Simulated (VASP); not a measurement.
# Li2ScS2 (I4/mmm) in VASP: single point with PBE

Aim: the single point of Li2ScS2 with PBE.

Everything below comes from runs of VASP 6.6.1. Logs are shortened: lines on timing, memory, paths and dates and some standing lists are left out, and cuts for length are marked.

**1. The cell of the first run**

Symmetry: I4/mmm, No. 139, tetragonal system. The conventional cell has a = 5.720 Å, b = 5.720 Å, c = 7.843 Å, α = 90.00°, β = 90.00°, γ = 90.00°. Within 4.1 Å of Li (site symmetry mmm) lie 2 Sc at 2.86 Å and 8 S at 3.28 to 3.69 Å and 6 Li at 3.92 to 4.04 Å. Sc (site symmetry 4/mmm) has 2 S at 2.33 Å and 4 Li at 2.86 Å within 3.1 Å. Within 3.3 Å of S (site symmetry 4mm) lie 1 Sc at 2.33 Å and 1 S at 3.19 Å and 4 Li at 3.28 Å.

The cell was generated, and may not be a known phase.

**2. Single point, PBE**

INCAR reads:

```
ALGO = Normal ; EDIFF = 1E-6
ENCUT = 750 ; GGA = PE
GGA_COMPAT = F ; ISIF = 2
ISMEAR = 0 ; LASPH = T
LCHARG = T ; LELF = T
LREAL = F ; LVHAR = T
LWAVE = F ; NBANDS = 22
NELM = 120 ; PREC = Accurate
SIGMA = 0.2
```

KPOINTS reads:

```
k-points
0
Gamma
  4 4 4
```

POSCAR reads:

```
Li2ScS2
1.0
   -2.8602304108      2.8602304108      3.9215539667
    2.8602304108     -2.8602304108      3.9215539667
    2.8602304108      2.8602304108     -3.9215539667
Li Sc S
2 1 2
Direct
    0.5000000000      0.0000000000      0.5000000000
    0.0000000000      0.5000000000      0.5000000000
    0.0000000000      0.0000000000      0.0000000000
    0.7034606707      0.7034606707      0.0000000000
    0.2965393293      0.2965393293      0.0000000000
```

Potentials or basis: VASP PAW PBE potentials, release 64 (Li_sv, Sc_sv, S).

Launch:

```
$ cat potpaw_PBE.64/Li_sv/POTCAR potpaw_PBE.64/Sc_sv/POTCAR potpaw_PBE.64/S/POTCAR > POTCAR
$ mpirun -np 1 vasp_std > vasp.out
```

OUTCAR:

```text
EDIFF = 1E-6
   ENCUT = 750
   GGA = PE
   ISIF = 2
   ISMEAR = 0
   LASPH = T
   LREAL = F
   NELM = 120
   PREC = Accurate

 ion  position               nearest neighbor table
   1  0.500  0.000  0.500-   3 2.86   3 2.86
   2  0.000  0.500  0.500-   3 2.86   3 2.86
   3  0.000  0.000  0.000-   4 2.33   5 2.33   1 2.86   2 2.86   2 2.86   1 2.86
   4  0.703  0.703  0.000-   3 2.33
   5  0.297  0.297  0.000-   3 2.33

  LATTYP: Found a body centered tetragonal cell.
 ALAT       =     5.7204608216
 C/A-ratio  =     1.3710622584

  Lattice vectors:

 A1 = (  -2.8602304108,   2.8602304108,   3.9215539667)
 A2 = (   2.8602304108,  -2.8602304108,   3.9215539667)
 A3 = (   2.8602304108,   2.8602304108,  -3.9215539667)

Analysis of symmetry for initial positions (statically):
=====================================================================
 Subroutine PRICEL returns:
 Original cell was already a primitive cell.

 Routine SETGRP: Setting up the symmetry group for a
 body centered tetragonal supercell.

 Subroutine GETGRP returns: Found 16 space group operations
 (whereof 16 operations were pure point group operations)
 out of a pool of 16 trial point group operations.

The static configuration has the point symmetry D_4h.

Analysis of symmetry for dynamics (positions and initial velocities):
=====================================================================
 Subroutine PRICEL returns:
 Original cell was already a primitive cell.

 Routine SETGRP: Setting up the symmetry group for a
 body centered tetragonal supercell.

 Subroutine GETGRP returns: Found 16 space group operations
 (whereof 16 operations were pure point group operations)
 out of a pool of 16 trial point group operations.

The dynamic configuration has the point symmetry D_4h.

 Subroutine INISYM returns: Found 16 space group operations
 (whereof 16 operations are pure point group operations),
 and found     1 'primitive' translations

----------------------------------------------------------------------------------------

                                     Primitive cell

  volume of cell :     128.3276

[... 77 lines left out ...]
   LNONCOLLINEAR =      F non collinear calculations
   LSORBIT =      F    spin-orbit coupling
   LASPH  =      T    aspherical Exc in radial PAW
   ENCUT  =  750.0 eV  55.12 Ry    7.42 a.u.  12.58 12.58 12.58*2*pi/ulx,y,z
   NELM   =    120;   NELMIN=  2; NELMDL= -5     # of ELM steps
   EDIFF  = 0.1E-05   stopping-criterion for ELM
   LREAL  =      F    real-space projection
   EDIFFG = 0.1E-04   stopping-criterion for IOM
   NSW    =      0    number of steps for IOM
   IBRION =     -1    ionic relax: 0-MD 1-quasi-New 2-CG
   NFREE  =      0    steps in history (QN), initial steepest desc. (CG)
   ISIF   =      2    stress and relaxation
   ISYM   =      2    0-nonsym 1-usesym 2-fastsym
   POTIM  = 0.5000    time-step for ionic-motion
   TEBEG  =    0.0;   TEEND  =   0.0 temperature during run
   PSTRESS=    0.0 pullay stress
   NELECT =      29.0000    total number of electrons
   NUPDOWN=      -1.0000    fix difference up-down
   EMIN   =  10.00;   EMAX   =-10.00  energy-range for DOS
   EFERMI =   0.00;   METHOD = LEGACY
   ISMEAR =     0;   SIGMA  =   0.20  broadening in eV -4-tet -1-fermi 0-gaus
   EFERMI_NEDOS =   21; number of points for ismear=-14 and -15
   IALGO  =     38    algorithm
   IMIX   =      4    mixing-type and parameters
     AMIX     =   0.40;   BMIX     =  1.00
     AMIX_MAG =   1.60;   BMIX_MAG =  1.00
  volume/ion in A,a.u.               =      25.67       173.20
  Fermi-wavevector in a.u.,A,eV,Ry     =   0.997166  1.884370 13.528815  0.994340
  Thomas-Fermi vector in A             =   2.129304
   LORBIT       =      0    0 simple, 1 ext, 2 COOP (PROOUT), +10 PAW based schemes
   GGA     = PE    functional components
   LHFCALC =     F    Hartree Fock is set to
   AEXX    =    0.0000 exact exchange contribution
   IVDW    =     0    specifies the selected vdW correction
   LEPSILON=     F    determine dielectric tensor
   LRPA    =     F    only Hartree local field effects (RPA)
 non-spin polarized calculation
 Gauss-broadening in eV      SIGMA  =   0.20
  energy-cutoff  :      750.00
  volume of cell :      128.33
 maximum number of plane-waves:      6021
   NGX = 25   NGY = 25   NGZ = 25

 number of electron      29.0000007 magnetization

 Free energy of the ion-electron system (eV)
  ---------------------------------------------------
  ext. energy  EPLUGINS =         0.00000000
  ---------------------------------------------------
  free energy    TOTEN  =       -19.17983616 eV

  energy without entropy =      -19.09420389  energy(sigma->0) =      -19.13702002

 E-fermi :   1.5870     XC(G=0):  -7.7959

 val. band max:        1.5785291823   @ k =   0.2500  -0.0000   0.0000
 cond. band min:       1.6208885242   @ k =   0.5000   0.2500   0.0000
 fundamental gap:      0.0423593419
 Fermi energy:         1.5869981878

 k-point     1 :       0.0000    0.0000    0.0000
  band No.  band energies     occupation
      1     -48.4243      2.00000
      2     -46.2438      2.00000
      3     -46.2436      2.00000
      4     -27.3298      2.00000
      5     -27.3298      2.00000
      6     -26.6375      2.00000
[... 314 lines left out ...]
     21       5.3713      0.00000
     22       5.4699      0.00000

------------------------ aborting loop because EDIFF is reached ----------------------------------------

  FORCE on cell =-STRESS in cart. coord.  units (eV):
  Direction    XX          YY          ZZ          XY          YZ          ZX
  --------------------------------------------------------------------------------------
  -------------------------------------------------------------------------------------
  Total        0.0626985      0.0626985      0.1070375      0.0000000     -0.0000000      0.0000000
  in kB        0.7827944      0.7827944      1.3363686      0.0000000     -0.0000000      0.0000000
  external PRESSURE =       0.9673191 kB  Pullay stress =       0.0000000 kB

 VOLUME and BASIS-vectors are now :
 -----------------------------------------------------------------------------
  energy-cutoff  :      750.00
  volume of cell :      128.33
      direct lattice vectors                 reciprocal lattice vectors
    -2.860230411  2.860230411  3.921553967     0.000000000  0.174811091  0.127500477
     2.860230411 -2.860230411  3.921553967     0.174811091  0.000000000  0.127500477
     2.860230411  2.860230411 -3.921553967     0.174811091  0.174811091  0.000000000

 POSITION                                       TOTAL-FORCE (eV/Angst)
 -----------------------------------------------------------------------------------
      0.00000      2.86023      0.00000        -0.000000     -0.000000      0.000000
      2.86023      0.00000      0.00000        -0.000000     -0.000000      0.000000
      0.00000      0.00000      0.00000        -0.000000     -0.000000      0.000000
      0.00000      0.00000      5.51732         0.000000      0.000000     -0.016513
      0.00000      0.00000      2.32579         0.000000      0.000000      0.016513
 -----------------------------------------------------------------------------------
    total drift:                               -0.000000     -0.000000      0.000000

  FREE ENERGIE OF THE ION-ELECTRON SYSTEM (eV)
  ---------------------------------------------------
  free  energy   TOTEN  =       -19.1798361620 eV

  energy  without entropy=      -19.0942038858  energy(sigma->0) =      -19.13702002
```

OSZICAR:

```text
N       E                     dE             d eps       ncg     rms          rms(c)
DAV:   1     0.277279122424E+03    0.27728E+03   -0.14228E+04   572   0.156E+03
DAV:   2     0.204635863221E+02   -0.25682E+03   -0.24896E+03   580   0.415E+02
DAV:   3    -0.164598151770E+02   -0.36923E+02   -0.35228E+02   914   0.118E+02
DAV:   4    -0.220365327995E+02   -0.55767E+01   -0.54947E+01  1084   0.371E+01
DAV:   5    -0.225380306948E+02   -0.50150E+00   -0.50059E+00   778   0.967E+00    0.106E+01
DAV:   6    -0.194080271708E+02    0.31300E+01   -0.10180E+01   940   0.262E+01    0.584E+00
DAV:   7    -0.192506557501E+02    0.15737E+00   -0.85496E-01   892   0.816E+00    0.331E+00
DAV:   8    -0.191835805983E+02    0.67075E-01   -0.27551E-01   852   0.460E+00    0.694E-01
DAV:   9    -0.191804306151E+02    0.31500E-02   -0.57554E-02   964   0.216E+00    0.433E-01
DAV:  10    -0.191794729656E+02    0.95765E-03   -0.68706E-03   842   0.743E-01    0.304E-01
DAV:  11    -0.191797915482E+02   -0.31858E-03   -0.19903E-03   894   0.392E-01    0.118E-01
DAV:  12    -0.191798653692E+02   -0.73821E-04   -0.60172E-04   934   0.219E-01    0.678E-02
DAV:  13    -0.191798348793E+02    0.30490E-04   -0.21357E-04   832   0.118E-01    0.245E-02
DAV:  14    -0.191798363540E+02   -0.14747E-05   -0.29755E-05   870   0.476E-02    0.914E-03
DAV:  15    -0.191798361620E+02    0.19202E-06   -0.31454E-06   692   0.139E-02
   1 F= -.19179836E+02 E0= -.19137020E+02  d E =-.856323E-01
```

stdout:

```text
POSCAR found type information on POSCAR LiScS
 POSCAR found :  3 types and       5 ions
 scaLAPACK will be used
 LDA part: xc-table for (Slater+PW92), standard interpolation
 POSCAR, INCAR and KPOINTS ok, starting setup
 FFT: planning ... GRIDC
 FFT: planning ... GRID_SOFT
 FFT: planning ... GRID
 WAVECAR not read
 entering main loop
```

It took 1.7 min on 1 thread of Intel Xeon 8481C, shared host; peak memory 0.37 GiB.

What came out:

```yaml
Free_energy: -19.1798 eV
Pressure: 0.1 GPa
Largest_force: 0.017 eV/Å
Band_gap_on_the_k_mesh: zero (an odd number of electrons rules out a gap without spin polarisation)
```

Forces in eV/Å, atoms in the order of the input:
```
Li   0.000  0.000  0.000
Li   0.000  0.000  0.000
Sc   0.000  0.000  0.000
S    0.000  0.000 -0.017
S    0.000  0.000  0.017
```

Levels at points of the mesh, in eV from the Fermi level:
```tsv
k point	band 12	band 13	band 14	band 15	band 16	band 17	band 18	band 19
(0.00, 0.00, 0.00)	-1.27	-1.27	-0.91	-0.56	0.59	0.84	1.91	1.91
(0.50, 0.00, 0.00)	-1.94	-1.82	-1.51	0.05	0.49	0.88	2.19	2.31
(0.50, 0.50, 0.00)	-1.06	-1.06	-0.34	-0.33	0.49	0.83	1.66	2.08
(0.50, 0.50, 0.50)	-1.23	-1.23	-0.20	0.06	0.15	1.06	2.32	2.32
```

The gap in the log of VASP goes by the Fermi energy; the results here count the filled bands.